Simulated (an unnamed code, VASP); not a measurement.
Pt in VASP and in the unnamed code

```xyz
7
Lattice="2.7702 0.0000 0.0000 0.0000 2.7702 0.0000 0.0000 0.0000 27.7531" Properties=species:S:1:pos:R:3 pbc="T T T"
Pt    0.0000    0.0000    8.0000
Pt    1.3851    1.3851    9.9588
Pt    0.0000    0.0000   11.9177
Pt    1.3851    1.3851   13.8765
Pt    0.0000    0.0000   15.8354
Pt    1.3851    1.3851   17.7942
Pt    0.0000    0.0000   19.7531
```

Alike in both runs: task single point; functional PBEsol; k mesh 10 × 10 × 1; no spin polarisation.

|  | VASP | unnamed code |
| --- | --- | --- |
| version | VASP 6.6.1 | unnamed code |
| potentials or method | VASP PAW PBE potentials, release 64 (Pt) | plane-wave PAW, scalar-relativistic |
| plane-wave cutoff (eV) | 520 | 420 |
| occupations | methfessel-paxton of order 1, width 0.1 eV | cold, width 0.1 eV |
| valence electrons in the cell | 70 | 126 |

The unnamed code gave:

- rms of the force components (eV/Å): 0.148

Question: What did VASP give for the same quantities?

Answer: rms of the force components (eV/Å): 0.151.

VASP's potentials were made for PBE, not for PBEsol. Atom by atom the forces differ by 0.005 eV/Å (rms over components). VASP's potentials hold 70 valence electrons a cell and the unnamed code's 126, so a difference there can come from the potentials and not from the codes.

Neither program's run includes spin-orbit coupling.

Run times:

|  | VASP | unnamed code |
| --- | --- | --- |
| wall time | not given | 7.9 s |
| run on | 1 core | 4 threads |
| processor | Intel Xeon 6975P-C (Granite Rapids) | Intel Xeon at 2.7 GHz |
| launch command | `mpirun -np 1 vasp_std > vasp.out` | `dft run input.yaml --threads 4 --pin off --max-ram 10240MiB --backend cpu --events-out ev --progress --plain --runs-dir out` |

Each run was timed once on a shared host, so it is rough. A time includes anything else that the run computed. The unnamed code was a development build.
